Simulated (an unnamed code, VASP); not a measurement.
# Th in VASP and in the unnamed code

The input INCAR:

```
ALGO = Normal ; EDIFF = 1E-6
ENCUT = 500 ; GGA = RE
GGA_COMPAT = False ; ISIF = 2
ISMEAR = 0 ; LASPH = True
LCHARG = False ; LMAXMIX = 6
LNONCOLLINEAR = True ; LORBIT = 11
LORBMOM = True ; LREAL = False
LSORBIT = True ; LWAVE = False
MAGMOM = 0 0 0 ; NBANDS = 23
NELM = 200 ; PREC = Accurate
SIGMA = 0.01
```

File KPOINTS:

```
k-points
0
Gamma
  9 9 9
```

The input POSCAR:

```
Th
1.0
   -2.0550000000      2.0550000000      2.0550000000
    2.0550000000     -2.0550000000      2.0550000000
    2.0550000000      2.0550000000     -2.0550000000
Th
1
Direct
    0.0000000000      0.0000000000      0.0000000000
```

File input.yaml:

```yaml
crystal:
  lattice: { a: 4.11, b: 4.11, c: 4.11, alpha: 90.0, beta: 90.0, gamma: 90.0 }
  space_group: 229
  reduce_to_primitive: true
  atoms:
    - { symbol: Th, wyckoff: "2a", position: [0.0, 0.0, 0.0] }
hamiltonian:
  xc: revpbe
  pseudopotentials: { kind: nc_fr, accuracy: stringent }
magnetization:
  noncollinear: true
  spin_orbit: true
kpoints:
  mp_grid: { grid: [9, 9, 9] }
scf:
  occupations: { method: gaussian, width: 0.01 }
output:
  forces: true
  stress: true
  eigenvalues: true
  bader: false
  populations: intrinsic
```

Alike in both runs: functional revPBE; k mesh 9 × 9 × 9; occupations gaussian, width 0.01 eV; non-collinear spin, spin-orbit coupling.

```csv
,VASP,unnamed code
version,VASP 6.6.1,unnamed code
potentials or method,"VASP PAW PBE potentials, release 64 (Th)",unnamed-code NC
plane-wave cutoff (eV),500,1660
valence electrons in the cell,12,30
task,single point,atomic charges
```

|  | VASP | unnamed code | unnamed code less VASP |
| --- | --- | --- | --- |
| pressure (GPa) | -3.2 | -2.4 | +0.74 |

VASP's potentials were made for PBE, not for revPBE. VASP's potentials hold 12 valence electrons a cell and the unnamed code's 30, so a difference there can come from the potentials and not from the codes.

Noted on the unnamed code's run: the potentials were made for another functional, which shifts forces and pressure.

Time and hardware:

- unnamed code: 34 s of wall time on 2 threads of an Arm Neoverse V2, started by `dft run input.yaml --threads 2 --pin off --max-ram 5120MiB --backend cpu --events-out ev --progress --plain --runs-dir out`.

Each time is that of a single run on a shared host, so it is rough. A time includes anything else that the run computed. The unnamed code was a development build. These times show the scale of the cost.
